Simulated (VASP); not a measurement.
# BeCd2O in VASP: a series of runs

Runs on BeCd2O. Level: PBE. Tasks: single point, relaxation of cell and atoms.

Program: VASP 6.6.1. These are calculated values, not measurements. Logs are shortened: lines on timing, memory, paths and dates and some standing lists are left out, and cuts for length are marked.

## 1. The cell of the first run

The structure is hexagonal, space group P6/mmm (No. 191). The conventional cell has a = 5.708 Å, b = 5.708 Å, c = 2.883 Å, α = 90.00°, β = 90.00°, γ = 120.00°. Within 1.9 Å of Be (site symmetry 6/mmm) lie 2 O at 1.44 Å. Cd (site symmetry -6m2) has 5 Cd at 2.88 to 3.30 Å and 3 Be at 3.30 Å and 6 O at 3.60 Å within 3.8 Å. Within 1.9 Å of O (site symmetry 6/mmm) lie 2 Be at 1.44 Å.

The cell was generated, and may not be a known phase.

## 2. Single point, PBE

File INCAR:

```
SYSTEM = BeCd2O
PREC = Accurate ; ENCUT = 600
EDIFF = 1E-6 ; ISMEAR = 0
SIGMA = 0.2 ; LREAL = .FALSE.
LASPH = .TRUE. ; NELM = 120
ALGO = Normal ; ISIF = 2
LWAVE = .FALSE. ; LCHARG = .FALSE.
GGA = PE ; NBANDS = 24
GGA_COMPAT = .FALSE.
```

File KPOINTS:

```
regular mesh
0
G
  5 5 5
  0 0 0
```

File POSCAR:

```
BeCd2O
1.0
    5.7078309495      0.0000000000      0.0000000000
   -2.8539154747      4.9431266027      0.0000000000
    0.0000000000      0.0000000000      2.8829515090
Be Cd O
1 2 1
Direct
    0.0000000000      0.0000000000      0.5000000000
    0.3333333333      0.6666666667      0.5000000000
    0.6666666667      0.3333333333      0.5000000000
    0.0000000000      0.0000000000      0.0000000000
```

Potentials or basis: VASP PAW PBE potentials, release 64 (Be, Cd, O).

The run is started by

```
> cat potpaw_PBE.64/Be/POTCAR potpaw_PBE.64/Cd/POTCAR potpaw_PBE.64/O/POTCAR > POTCAR
> mpirun -np 1 vasp_std > vasp.out
```

OUTCAR:

```text
SYSTEM = BeCd2O
   PREC = Accurate
   ENCUT = 600
   EDIFF = 1E-6
   ISMEAR = 0
   LREAL = .FALSE.
   LASPH = .TRUE.
   NELM = 120
   ISIF = 2
   GGA = PE

 ion  position               nearest neighbor table
   1  0.000  0.000  0.500-   4 1.44   4 1.44
   2  0.333  0.667  0.500-   3 3.30   3 3.30   3 3.30
   3  0.667  0.333  0.500-   2 3.30   2 3.30   2 3.30
   4  0.000  0.000  0.000-   1 1.44   1 1.44

  LATTYP: Found a hexagonal cell.
 ALAT       =     5.7078309495
 C/A-ratio  =     0.5050870522

  Lattice vectors:

 A1 = (   5.7078309495,   0.0000000000,   0.0000000000)
 A2 = (  -2.8539154747,   4.9431266027,   0.0000000000)
 A3 = (   0.0000000000,   0.0000000000,   2.8829515090)

Analysis of symmetry for initial positions (statically):
=====================================================================
 Subroutine PRICEL returns:
 Original cell was already a primitive cell.

 Routine SETGRP: Setting up the symmetry group for a
 hexagonal supercell.

 Subroutine GETGRP returns: Found 24 space group operations
 (whereof 24 operations were pure point group operations)
 out of a pool of 24 trial point group operations.

The static configuration has the point symmetry D_6h.

Analysis of symmetry for dynamics (positions and initial velocities):
=====================================================================
 Subroutine PRICEL returns:
 Original cell was already a primitive cell.

 Routine SETGRP: Setting up the symmetry group for a
 hexagonal supercell.

 Subroutine GETGRP returns: Found 24 space group operations
 (whereof 24 operations were pure point group operations)
 out of a pool of 24 trial point group operations.

The dynamic configuration has the point symmetry D_6h.

 Subroutine INISYM returns: Found 24 space group operations
 (whereof 24 operations are pure point group operations),
 and found     1 'primitive' translations

----------------------------------------------------------------------------------------

                                     Primitive cell

  volume of cell :      81.3411

  direct lattice vectors                    reciprocal lattice vectors
     5.707830949  0.000000000  0.000000000     0.175197901  0.101150555  0.000000000
    -2.853915475  4.943126603  0.000000000     0.000000000  0.202301110  0.000000000
     0.000000000  0.000000000  2.882951509     0.000000000  0.000000000  0.346866743

  length of vectors
     5.707830949  5.707830949  2.882951509     0.202301110  0.202301110  0.346866743

  position of ions in fractional coordinates (direct lattice)
     0.000000000  0.000000000  0.500000000
     0.333333333  0.666666667  0.500000000
     0.666666667  0.333333333  0.500000000
     0.000000000  0.000000000  0.000000000

  ion indices of the primitive-cell ions
   primitive index   ion index
                 1           1
                 2           2
                 3           3
                 4           4

----------------------------------------------------------------------------------------

 KPOINTS: regular mesh

Automatic generation of k-mesh.
 Grid dimensions read from file:
 generate k-points for:    5    5    5

 Generating k-lattice:

  Cartesian coordinates                     Fractional coordinates (reciprocal lattice)
     0.035039580  0.020230111  0.000000000     0.200000000  0.000000000  0.000000000
     0.000000000  0.040460222  0.000000000     0.000000000  0.200000000  0.000000000
     0.000000000  0.000000000  0.069373349     0.000000000  0.000000000  0.200000000

  Length of vectors
     0.040460222  0.040460222  0.069373349

  Shift w.r.t. Gamma in fractional coordinates (k-lattice)
     0.000000000  0.000000000  0.000000000

 Subroutine IBZKPT returns following result:
 ===========================================

 Found     15 irreducible k-points:

 Following reciprocal coordinates:
            Coordinates               Weight
  0.000000  0.000000  0.000000      1.000000
  0.200000 -0.000000  0.000000      6.000000
  0.400000  0.000000  0.000000      6.000000
  0.200000  0.200000  0.000000      6.000000
  0.400000  0.200000  0.000000      6.000000
  0.000000  0.000000  0.200000      2.000000
  0.200000 -0.000000  0.200000     12.000000
  0.400000  0.000000  0.200000     12.000000
  0.200000  0.200000  0.200000     12.000000
  0.400000  0.200000  0.200000     12.000000
  0.000000  0.000000  0.400000      2.000000
  0.200000 -0.000000  0.400000     12.000000
  0.400000  0.000000  0.400000     12.000000
  0.200000  0.200000  0.400000     12.000000
  0.400000  0.200000  0.400000     12.000000
   k-points           NKPTS =     15   k-points in BZ     NKDIM =     15   number of bands    NBANDS=     24
   number of dos      NEDOS =    301   number of ions     NIONS =      4
   total plane-waves  NPLWV =  55296
   dimension x,y,z NGX =    48 NGY =   48 NGZ =   24
   dimension x,y,z NGXF=    96 NGYF=   96 NGZF=   48
   ions per type =               1   2   1
   NGX,Y,Z   is equivalent  to a cutoff of  13.98, 13.98, 13.84 a.u.
   NGXF,Y,Z  is equivalent  to a cutoff of  27.96, 27.96, 27.68 a.u.
 SYSTEM =  BeCd2O
   PREC   = accura    normal or accurate (medium, high low for compatibility)
   ISTART =      0    job   : 0-new  1-cont  2-samecut
   ICHARG =      2    charge: 1-file 2-atom 10-const
   ISPIN  =      1    spin polarized calculation?
   LNONCOLLINEAR =      F non collinear calculations
   LSORBIT =      F    spin-orbit coupling
   LASPH  =      T    aspherical Exc in radial PAW
   ENCUT  =  600.0 eV  44.10 Ry    6.64 a.u.  11.40 11.40  5.76*2*pi/ulx,y,z
   NELM   =    120;   NELMIN=  2; NELMDL= -5     # of ELM steps
   EDIFF  = 0.1E-05   stopping-criterion for ELM
   LREAL  =      F    real-space projection
   EDIFFG = 0.1E-04   stopping-criterion for IOM
   NSW    =      0    number of steps for IOM
   IBRION =     -1    ionic relax: 0-MD 1-quasi-New 2-CG
   NFREE  =      0    steps in history (QN), initial steepest desc. (CG)
   ISIF   =      2    stress and relaxation
   ISYM   =      2    0-nonsym 1-usesym 2-fastsym
   POTIM  = 0.5000    time-step for ionic-motion
   TEBEG  =    0.0;   TEEND  =   0.0 temperature during run
   PSTRESS=    0.0 pullay stress
   NELECT =      32.0000    total number of electrons
   NUPDOWN=      -1.0000    fix difference up-down
   EMIN   =  10.00;   EMAX   =-10.00  energy-range for DOS
   EFERMI =   0.00;   METHOD = LEGACY
   ISMEAR =     0;   SIGMA  =   0.20  broadening in eV -4-tet -1-fermi 0-gaus
   EFERMI_NEDOS =   21; number of points for ismear=-14 and -15
   IALGO  =     38    algorithm
   IMIX   =      4    mixing-type and parameters
     AMIX     =   0.40;   BMIX     =  1.00
     AMIX_MAG =   1.60;   BMIX_MAG =  1.00
  volume/ion in A,a.u.               =      20.34       137.23
  Fermi-wavevector in a.u.,A,eV,Ry     =   1.199559  2.266837 19.577975  1.438941
  Thomas-Fermi vector in A             =   2.335418
   LORBIT       =      0    0 simple, 1 ext, 2 COOP (PROOUT), +10 PAW based schemes
   GGA     = PE    functional components
   LHFCALC =     F    Hartree Fock is set to
   AEXX    =    0.0000 exact exchange contribution
   IVDW    =     0    specifies the selected vdW correction
   LEPSILON=     F    determine dielectric tensor
   LRPA    =     F    only Hartree local field effects (RPA)
 non-spin polarized calculation
 Gauss-broadening in eV      SIGMA  =   0.20
  energy-cutoff  :      600.00
  volume of cell :       81.34
 maximum number of plane-waves:      2735
 NGX is ok and might be reduce to    48

 number of electron      31.9999993 magnetization

 Free energy of the ion-electron system (eV)
  ---------------------------------------------------
  ext. energy  EPLUGINS =         0.00000000
  ---------------------------------------------------
  free energy    TOTEN  =       -13.59457742 eV

  energy without entropy =      -13.58326335  energy(sigma->0) =      -13.58892039

 E-fermi :   1.5202     XC(G=0):  -9.2519

 val. band max:        1.3163174976   @ k =   0.2000   0.2000   0.0000
 cond. band min:       1.6319203065   @ k =   0.4000   0.2000   0.2000
 fundamental gap:      0.3156028089
 Fermi energy:         1.5201704274

 k-point     1 :       0.0000    0.0000    0.0000
  band No.  band energies     occupation
      1     -17.6397      2.00000
      2      -7.8623      2.00000
      3      -7.7401      2.00000
      4      -7.1606      2.00000
      5      -7.1606      2.00000
      6      -7.0794      2.00000
[... 16 lines left out ...]
     23      12.4941      0.00000
     24      13.8960      0.00000

 k-point     2 :       0.2000   -0.0000    0.0000
  band No.  band energies     occupation
      1     -17.6385      2.00000
      2      -7.8530      2.00000
      3      -7.7513      2.00000
      4      -7.2362      2.00000
      5      -7.2236      2.00000
      6      -7.0093      2.00000
[... 16 lines left out ...]
     23      11.5423      0.00000
     24      13.8723      0.00000

 k-point     3 :       0.4000    0.0000    0.0000
  band No.  band energies     occupation
      1     -17.6367      2.00000
      2      -7.8303      2.00000
      3      -7.7769      2.00000
      4      -7.2927      2.00000
      5      -7.2598      2.00000
      6      -6.9558      2.00000
[... 16 lines left out ...]
     23       9.9793      0.00000
     24      12.8101      0.00000
[... 271 lines left out ...]
 k-point    14 :       0.2000    0.2000    0.4000
  band No.  band energies     occupation
      1     -17.8494      2.00000
      2      -7.4060      2.00000
      3      -7.3469      2.00000
      4      -7.2085      2.00000
      5      -7.1942      2.00000
      6      -7.1326      2.00000
[... 16 lines left out ...]
     23       8.8839      0.00000
     24       9.7613      0.00000

 k-point    15 :       0.4000    0.2000    0.4000
  band No.  band energies     occupation
      1     -17.8492      2.00000
      2      -7.4131      2.00000
      3      -7.3129      2.00000
      4      -7.2433      2.00000
      5      -7.2406      2.00000
      6      -7.1185      2.00000
[... 16 lines left out ...]
     23       9.3708      0.00000
     24       9.8410      0.00000

------------------------ aborting loop because EDIFF is reached ----------------------------------------

  FORCE on cell =-STRESS in cart. coord.  units (eV):
  Direction    XX          YY          ZZ          XY          YZ          ZX
  --------------------------------------------------------------------------------------
  -------------------------------------------------------------------------------------
  Total        0.3601994      0.3601994     -0.1147306      0.0000000      0.0000000      0.0000000
  in kB        7.0948524      7.0948524     -2.2598493      0.0000000      0.0000000      0.0000000
  external PRESSURE =       3.9766185 kB  Pullay stress =       0.0000000 kB

 VOLUME and BASIS-vectors are now :
 -----------------------------------------------------------------------------
  energy-cutoff  :      600.00
  volume of cell :       81.34
      direct lattice vectors                 reciprocal lattice vectors
     5.707830949  0.000000000  0.000000000     0.175197901  0.101150555  0.000000000
    -2.853915475  4.943126603  0.000000000     0.000000000  0.202301110  0.000000000
     0.000000000  0.000000000  2.882951509     0.000000000  0.000000000  0.346866743

 POSITION                                       TOTAL-FORCE (eV/Angst)
 -----------------------------------------------------------------------------------
      0.00000      0.00000      1.44148         0.000000      0.000000      0.000000
     -0.00000      3.29542      1.44148         0.000000     -0.000000      0.000000
      2.85392      1.64771      1.44148        -0.000000      0.000000     -0.000000
      0.00000      0.00000      0.00000         0.000000      0.000000      0.000000
 -----------------------------------------------------------------------------------
    total drift:                               -0.000000      0.000000     -0.000000

  FREE ENERGIE OF THE ION-ELECTRON SYSTEM (eV)
  ---------------------------------------------------
  free  energy   TOTEN  =       -13.5945774191 eV

  energy  without entropy=      -13.5832633535  energy(sigma->0) =      -13.58892039
```

It took 36 s on 1 thread of Intel Xeon (Emerald Rapids), shared host; peak memory 0.23 GiB.

Results:

```yaml
Free_energy: -13.5946 eV
Pressure: 0.4 GPa
Band_gap_on_the_k_mesh: zero (bands 16 and 17 overlap by 2.27 eV)
```

Levels at points of the mesh, in eV from the Fermi level:
| k point | band 13 | band 14 | band 15 | band 16 | band 17 | band 18 | band 19 | band 20 |
| --- | --- | --- | --- | --- | --- | --- | --- | --- |
| (0.00, 0.00, 0.00) | -6.05 | -4.80 | -4.80 | -1.11 | 0.31 | 0.31 | 3.91 | 3.91 |

Caveat: the k points lie up to 0.44 Å⁻¹ apart, too coarse for converged energies and pressures of a metal.

[end of part 1 of 2]

The gap in the log of VASP goes by the Fermi energy; the results here count the filled bands.